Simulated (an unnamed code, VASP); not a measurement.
One calculation of CaO, two programs

```
CELL_PARAMETERS angstrom
-0.01738 2.58935 2.58935
2.58935 -0.01738 2.58935
2.58935 2.58935 -0.01738
ATOMIC_POSITIONS crystal
Ca 0.99938 0.99938 0.99938
O 0.25062 0.25062 0.25062
```

Change from the starting cell: shear_111 strain -1.0%.

Alike in both runs: task single point; functional HSE06; k mesh 6 × 6 × 6; no spin polarisation.

```csv
,VASP,unnamed code
version,VASP 6.6.1,unnamed code
potentials or method,"VASP PAW PBE potentials, release 64 (Ca_sv, O)","plane waves, PAW"
plane-wave cutoff (eV),520,420
occupations,"gaussian, width 0.01 eV",fixed
valence electrons in the cell,16,16
```

|  | VASP | unnamed code | unnamed code less VASP |
| --- | --- | --- | --- |
| gap on the k mesh at the Fermi level (eV) | 4.74 | 4.76 | +0.016 |
| pressure (GPa) | 1.5 | 0.9 | -0.60 |
| traceless stress, the component that is largest in VASP (GPa) | 0.26 | 0.26 | 0.000 |

The unnamed code's warnings: stress exchange threshold loose, stress scf threshold loose.

Time and hardware:

|  | VASP | unnamed code |
| --- | --- | --- |
| wall time | not given | 14 s |
| run on | 1 core | 4 threads |
| processor | Intel Xeon Platinum 8259CL (Skylake/Cascade Lake) | Arm Neoverse V2 |
| launch command | `mpirun -np 1 vasp_std > vasp.out` | `dft run input.yaml --threads 4 --pin off --max-ram 4608MiB --backend cpu --events-out ev --progress --plain --runs-dir out` |

Each time is that of a single run on a host shared with other jobs, which can slow it. A time includes anything else that the run computed. The unnamed code was a development build.
